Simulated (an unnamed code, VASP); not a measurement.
**One calculation of Y2GeRh3, two programs**

```xyz
6
Lattice="2.7355 1.5794 3.8909 -2.7355 1.5794 3.8909 0.0000 -3.1587 3.8909" Properties=species:S:1:pos:R:3 pbc="T T T"
Y     0.0000    0.0000    7.3330
Y     0.0000    0.0000    4.3398
Ge    0.0000    0.0000    0.0000
Rh    0.0000   -1.5794    1.9455
Rh   -1.3678    0.7897    1.9455
Rh    1.3678    0.7897    1.9455
```

Alike in both runs: functional LDA; k mesh 7 × 7 × 7; occupations fermi-dirac, width 0.05 eV; no spin polarisation.

The unnamed code relaxed the structure, and its values are those at the end. VASP's run is a single point on that final structure, the one shown.

|  | VASP | unnamed code |
| --- | --- | --- |
| version | VASP 6.6.1 | unnamed code |
| potentials or method | VASP PAW LDA potentials, release 64 (Y_sv, Ge_d, Rh_pv) | PAW with the unnamed code's default frozen-core files, scalar-relativistic |
| plane-wave cutoff (eV) | 500 | 420 |
| valence electrons in the cell | 81 | 87 |

```csv
,VASP,unnamed code,unnamed code less VASP
pressure (GPa),0.4,0.0,-0.41
```

LDA's correlation is that of Perdew and Zunger in VASP and of Perdew and Wang (1992) in the unnamed code. VASP's potentials hold 81 valence electrons a cell and the unnamed code's 87, so a difference there can come from the potentials and not from the codes.

How long it took:

- unnamed code: 53 s of wall time on 2 threads of an Arm Neoverse V1, started by `dft run input.yaml --threads 2 --pin off --max-ram 5120MiB --backend cpu --events-out ev --progress --plain --runs-dir out`.

Each time is that of a single run on a host shared with other jobs, which can slow it. The unnamed code's time covers its whole relaxation, of 6 steps. The unnamed code was a development build.
